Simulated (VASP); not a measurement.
Runs of VASP 6.6.1 on Ti. The structure is that of space group P6_3/mmc (No. 194), or close to it. The cells are those of the table. 

| task | cell | k mesh | cutoff (eV) | gap on the mesh (eV) | pressure (GPa) |
| --- | --- | --- | --- | --- | --- |
| single point | a = 2.866, b = 2.866, c = 4.528 Å, angles 90.0, 90.0, 120.0°, 2 atoms | 15 × 15 × 8 | 520 | none | -0.2 |
| single point | a = 2.936, b = 2.936, c = 4.641 Å, angles 90.0, 90.0, 120.0°, 2 atoms | 9 × 9 × 4 | 520 | none | (a) |
| single point | a = 2.867, b = 2.867, c = 4.520 Å, angles 90.0, 90.0, 120.0°, 2 atoms | 9 × 9 × 4 | 520 | none | 0.0 |
| relaxation of cell and atoms | relaxed from a = 2.867, b = 2.867, c = 4.520 Å, angles 90.0, 90.0, 120.0°, 2 atoms | 15 × 15 × 8 | 600 | none | 0.0 |

Alike in all rows: level LDA; potentials or basis VASP PAW LDA potentials, release 64 (Ti_sv); no spin polarisation.

Estimate the missing entries.

(a) -8.2.

Caveats: the cell stands under tension (at least some runs).

A gap of «none» marks levels without a gap at the run's occupations.

Wall times with 2 atoms in the input: LDA single point (3 runs), 28 s to 5.7 min each; LDA cell relaxation, 5.6 min. They ran on one MPI rank of Intel Xeon Platinum 8175M (Skylake/Cascade Lake). The times give a sense of scale, and aren't a controlled comparison. The hosts were shared with other jobs, which can slow a run.
